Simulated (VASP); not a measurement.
SrAlO: relaxation of cell and atoms with PBE

Crystal: SrAlO.

```
Sr Al O
1.0
     3.91508    0.00000    0.00000
    -1.95754    3.39056    0.00000
     0.00000    0.00000    4.64363
Sr Al O
1 1 1
Direct
  0.66667 0.33333 0.00000
  0.00000 0.00000 0.50000
  0.33333 0.66667 0.50000
```

The cell was generated, and may not be a known phase.

```
Program                : VASP 6.6.1
Task                   : relaxation of cell and atoms
Functional             : PBE
Potentials or basis    : VASP PAW PBE potentials, release 64 (Sr_sv, Al, O)
Cutoff                 : 600 eV
k mesh                 : 6 × 6 × 4
Occupations            : gaussian, width 0.2 eV
Spin                   : no spin polarisation
Dipole correction      : no
Further INCAR settings : ALGO = Normal; EDIFF = 1e-07; IBRION = 2; EDIFFG = -0.08; NSW = 36; ISIF = 3
```

```json
{
 "Relaxed volume": "20.20 Å³/atom",
 "Relaxed cell": "a = 3.721 Å, b = 3.721 Å, c = 5.055 Å, α = 90.00°, β = 90.00°, γ = 120.00°",
 "Space group after relaxing (to 0.1 Å)": "P-6m2 (No. 187)",
 "Energy gained by relaxing": "20.2 meV/atom",
 "Ionic steps": "5",
 "Pressure after relaxing": "-0.1 GPa",
 "Band gap on the k mesh": "zero (an odd number of electrons rules out a gap without spin polarisation)"
}
```

Stress tensor (GPa, compression positive):
```
-0.29  0.00  0.00
 0.00 -0.29  0.00
 0.00  0.00  0.25
```

The path:
```
step  energy change (eV)  largest force (eV/Å)  pressure (GPa)  volume (Å³)
   1              0.0000                0.0000           -1.10        61.64
   2             -0.0175                0.0000           -0.05        60.39
   3             -0.0245                0.0000            1.18        59.07
   4             -0.0390                0.0000            0.80        59.49
   5             -0.0606                0.0000           -0.11        60.61
```

Final structure:
```cif
data_structure
_symmetry_space_group_name_H-M 'P 1'
_symmetry_Int_Tables_number 1
_cell_length_a 3.7210
_cell_length_b 3.7210
_cell_length_c 5.0547
_cell_angle_alpha 90.000
_cell_angle_beta 90.000
_cell_angle_gamma 120.000
_cell_volume 60.61
loop_
_atom_site_label
_atom_site_type_symbol
_atom_site_fract_x
_atom_site_fract_y
_atom_site_fract_z
_atom_site_occupancy
Sr1 Sr 0.66667 0.33333 0.00000 1
Al1 Al 0.00000 0.00000 0.50000 1
O1 O 0.33333 0.66667 0.50000 1
```

Levels at points of the mesh, in eV from the Fermi level:
| k point | band 7 | band 8 | band 9 | band 10 | band 11 | band 12 | band 13 |
| --- | --- | --- | --- | --- | --- | --- | --- |
| (0.00, 0.00, 0.00) | -4.58 | -4.51 | -4.18 | -0.18 | 2.56 | 3.17 | 3.17 |
| (0.50, 0.00, 0.00) | -4.96 | -4.27 | -0.81 | 0.37 | 0.55 | 2.16 | 3.92 |
| (0.00, 0.00, 0.50) | -4.57 | -4.57 | -2.75 | -0.74 | 3.15 | 3.19 | 3.70 |
| (0.50, 0.00, 0.50) | -5.03 | -4.17 | -0.87 | -0.79 | 2.71 | 2.97 | 3.70 |

Run time: 66 s on 1 thread of Intel Xeon 8481C (shared host), peak memory 0.22 GiB.
